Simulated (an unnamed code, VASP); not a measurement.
One calculation of Ti3Al2, two programs

INCAR

```
ALGO     = Normal         # electronic algorithm
EDIFF    = 1E-6           # SCF threshold, eV
EDIFFG   = -0.04          # ionic threshold
ENCUT    = 600            # plane-wave cutoff, eV
GGA      = PE             # functional
IBRION   = 2              # ionic algorithm
ISIF     = 3              # what is computed and relaxed
ISMEAR   = 0              # smearing method
LASPH    = True           # aspherical terms in the spheres
LCHARG   = False          # write CHGCAR
LREAL    = False          # projectors in reciprocal space
LWAVE    = False          # write WAVECAR
NELM     = 80             # most SCF steps
NSW      = 90             # ionic steps
PREC     = Accurate       # precision mode
SIGMA    = 0.1            # smearing width, eV
```

The input KPOINTS:

```
k-points
0
Gamma
  4 4 4
```

File POSCAR:

```
Ti3Al2
1.0
    0.0000000000      4.2383469000      4.2383469000
    4.2383469000      0.0000000000      4.2383469000
    4.2383469000      4.2383469000      0.0000000000
Ti Al
6 4
Direct
    0.2453739700      0.7546260300      0.7546260300
    0.7546260300      0.2453739700      0.2453739700
    0.7546260300      0.2453739700      0.7546260300
    0.2453739700      0.7546260300      0.2453739700
    0.7546260300      0.7546260300      0.2453739700
    0.2453739700      0.2453739700      0.7546260300
    0.2500000000      0.2500000000      0.2500000000
    0.7500000000      0.7500000000      0.7500000000
    0.0000000000      0.0000000000      0.0000000000
    0.5000000000      0.5000000000      0.5000000000
```

Input for the unnamed code:

```yaml
crystal:
  lattice:
    - [0.0, 4.2383469, 4.2383469]
    - [4.2383469, 0.0, 4.2383469]
    - [4.2383469, 4.2383469, 0.0]
  atoms:
    - { symbol: Ti, position: [0.24537397, 0.75462603, 0.75462603] }
    - { symbol: Ti, position: [0.75462603, 0.24537397, 0.24537397] }
    - { symbol: Ti, position: [0.75462603, 0.24537397, 0.75462603] }
    - { symbol: Ti, position: [0.24537397, 0.75462603, 0.24537397] }
    - { symbol: Ti, position: [0.75462603, 0.75462603, 0.24537397] }
    - { symbol: Ti, position: [0.24537397, 0.24537397, 0.75462603] }
    - { symbol: Al, position: [0.25, 0.25, 0.25] }
    - { symbol: Al, position: [0.75, 0.75, 0.75] }
    - { symbol: Al, position: [0.0, 0.0, 0.0] }
    - { symbol: Al, position: [0.5, 0.5, 0.5] }
basis:
  ecutwfc: 420
kpoints:
  mp_grid: { grid: [4, 4, 4] }
hamiltonian:
  xc: pbe
scf:
  occupations: { method: gaussian, width: 0.1 }
  lower_state_search: "off"
output:
  forces: true
  stress: true
  eigenvalues: true
relax:
  adjacent_minimum: "off"
  f_tol: 0.04
  max_steps: 70
  cell: { stress_tol: 0.4 }
```

Alike in both runs: task relaxation of cell and atoms; functional PBE; k mesh 4 × 4 × 4; occupations gaussian, width 0.1 eV; no spin polarisation.

|  | VASP | unnamed code |
| --- | --- | --- |
| version | VASP 6.6.1 | unnamed code |
| potentials or method | VASP PAW PBE potentials, release 64 (Ti_sv, Al), cutoff 600 eV | scalar-relativistic, plane waves, PAW |
| valence electrons in the cell | 84 | 84 |

|  | VASP | unnamed code | unnamed code less VASP |
| --- | --- | --- | --- |
| gap on the k mesh at the Fermi level, each at its own relaxed structure (eV) | none | none | - |
| relaxed volume (Å³/atom) | 20.44 | 20.47 | +0.030 |
| relaxed length of the cell vector where the two differ most in proportion (Å) | 6.612 | 6.615 | +0.0033 |

A gap of «none» marks a metal or a gap that the smearing closes.

Noted on VASP's run: the volume moved by over 15 %.

Run times:

- unnamed code: 29 s of wall time on 1 thread of an Intel Xeon at 2.6 GHz (Ice Lake), started by `dft run input.yaml --threads 1 --pin off --max-ram 2560MiB --backend cpu --events-out ev --progress --plain --runs-dir out`.

Each time is that of a single run on a host shared with other jobs, which can slow it. The unnamed code's time covers its whole relaxation, of 8 steps. The unnamed code was a development build.
